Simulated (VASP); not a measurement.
Zr2Cl, 6 atoms in the cell. Symmetry: P6_3/mmc, No. 194, hexagonal system. The conventional cell has a = 3.304 Å, b = 3.304 Å, c = 13.105 Å, α = 90.00°, β = 90.00°, γ = 120.00°. Zr (site symmetry 3m) has 3 Cl at 2.79 Å and 9 Zr at 3.12 to 3.30 Å within 3.7 Å. Within 3.7 Å of Cl (site symmetry -6m2) lie 6 Zr at 2.79 Å and 6 Cl at 3.30 Å. 

```yaml
Program: VASP 6.6.1
Task: single point
Functional: PBE
Potentials_or_basis: VASP PAW PBE potentials, release 64 (Zr_sv, Cl)
Cutoff: 500 eV
k_mesh: 6 × 6 × 2
Occupations: gaussian, width 0.1 eV
Spin: no spin polarisation
Dipole_correction: no
Further_INCAR_settings: ALGO = Normal; EDIFF = 1e-06; NBANDS = 40
```

Potentials or basis: VASP PAW PBE potentials, release 64 (Zr_sv, Cl).

The run is started by

```bash
$ cat potpaw_PBE.64/Zr_sv/POTCAR potpaw_PBE.64/Cl/POTCAR > POTCAR
$ mpirun -np 1 vasp_std > vasp.out
```

Hardware: 1 thread of Intel Xeon 8481C (shared host).

Q: Estimate the wall time of this run.

A: It took 60 s on 1 thread of Intel Xeon 8481C, on a shared host, peak memory 0.24 GiB. Counts: scf iterations 13, k points 14.
